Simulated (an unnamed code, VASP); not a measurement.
One calculation of SiO2, two programs

```
CELL_PARAMETERS angstrom
4.23243 0.00000 0.00000
0.00000 4.23243 0.00000
0.00000 0.00000 2.81118
ATOMIC_POSITIONS crystal
Si 0.50000 0.50000 0.50000
Si 0.00000 0.00000 0.00000
O 0.69443 0.69443 0.00000
O 0.19443 0.80557 0.50000
O 0.30557 0.30557 0.00000
O 0.80557 0.19443 0.50000
```

Alike in both runs: task single point; functional LDA; k mesh 6 × 6 × 10; occupations gaussian, width 0.05 eV; no spin polarisation.

|  | VASP | unnamed code |
| --- | --- | --- |
| version | VASP 6.6.1 | unnamed code |
| potentials or method | VASP PAW LDA potentials, release 64 (Si, O), cutoff 520 eV | scalar-relativistic, plane waves, PAW |
| valence electrons in the cell | 32 | 32 |

```tsv
	VASP	unnamed code	unnamed code less VASP
gap on the k mesh at the Fermi level (eV)	4.09	4.09	+0.001
least direct gap on the mesh (eV)	4.09	4.09	+0.001
pressure (GPa)	-25.8	-26.6	-0.82
traceless stress, the component that is largest in VASP (GPa)	-11.98	-12.38	-0.402
rms of the force components (eV/Å)	0.096	0.104	+0.0083
```

LDA's correlation is that of Perdew and Zunger in VASP and of Perdew and Wang (1992) in the unnamed code. Atom by atom the forces differ by 0.008 eV/Å (rms over components).

Run times:

|  | VASP | unnamed code |
| --- | --- | --- |
| wall time | not given | 7.6 s |
| run on | 1 core | 2 threads |
| processor | AMD EPYC 7R13 (Zen 3) | Arm Neoverse N1 |
| launch command | `mpirun -np 1 vasp_std > vasp.out` | `dft run input.yaml --threads 2 --pin off --max-ram 4096MiB --backend cpu --events-out ev --progress --plain --runs-dir out` |

Each run was timed once on a shared host, so it is rough. A time includes anything else that the run computed. The unnamed code was a development build. These times show the scale of the cost.
